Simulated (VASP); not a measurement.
**SiW12: single point with PBE+D3(BJ)**

SiW12, a slab with vacuum:

```
W Si
1.0
     5.66442    0.00000    0.00000
     0.00000    5.66442    0.00000
     0.00000    0.00000   21.15007
W Si
12 1
Direct
  0.25000 0.25000 0.18912
  0.25000 0.75000 0.18912
  0.75000 0.25000 0.18912
  0.75000 0.75000 0.18912
  0.00000 0.00000 0.28489
  0.00000 0.50000 0.28489
  0.50000 0.00000 0.28489
  0.50000 0.50000 0.28489
  0.25000 0.25000 0.38062
  0.25000 0.75000 0.38062
  0.75000 0.25000 0.38062
  0.75000 0.75000 0.38062
  0.25000 0.25000 0.51300
```

| Item | Value |
| --- | --- |
| Program | VASP 6.6.1 |
| Task | single point |
| Functional | PBE |
| Dispersion | D3(BJ) |
| Potentials or basis | VASP PAW PBE potentials, release 64 (W_sv, Si) |
| Cutoff | 520 eV |
| k mesh | 5 × 5 × 1 |
| Occupations | gaussian, width 0.1 eV |
| Spin | no spin polarisation |
| Dipole correction | yes |
| Further INCAR settings | ALGO = Normal; EDIFF = 1e-06; NBANDS = 98 |

```yaml
Largest_force: 2.898 eV/Å
Band_gap_on_the_k_mesh: zero (bands 86 and 87 overlap by 0.31 eV)
Dispersion_energy_per_atom: -0.397 eV
```

Forces in eV/Å, atoms in the order of the input:
```
W    0.000  0.000  0.300
W    0.000  0.000  0.036
W    0.000  0.000  0.036
W    0.000  0.000  0.057
W   -0.177 -0.177 -0.288
W   -0.177  0.177 -0.288
W    0.177 -0.177 -0.288
W    0.177  0.177 -0.288
W    0.000  0.000  2.458
W    0.000  0.000  0.542
W    0.000  0.000  0.542
W    0.000  0.000  0.083
Si   0.000  0.000 -2.898
```

Levels at points of the mesh, in eV from the Fermi level:
```tsv
k point	band 83	band 84	band 85	band 86	band 87	band 88	band 89	band 90
(0.00, 0.00, 0.00)	-0.14	-0.14	-0.02	-0.02	0.52	0.52	0.52	1.05
```

It took 27 min on 1 thread of Intel(R) Xeon(R) Processor (Emerald Rapids), with other jobs on the host, peak memory 0.76 GiB.

Caveat: spin-orbit coupling is left out, which moves the levels of the heavy elements.
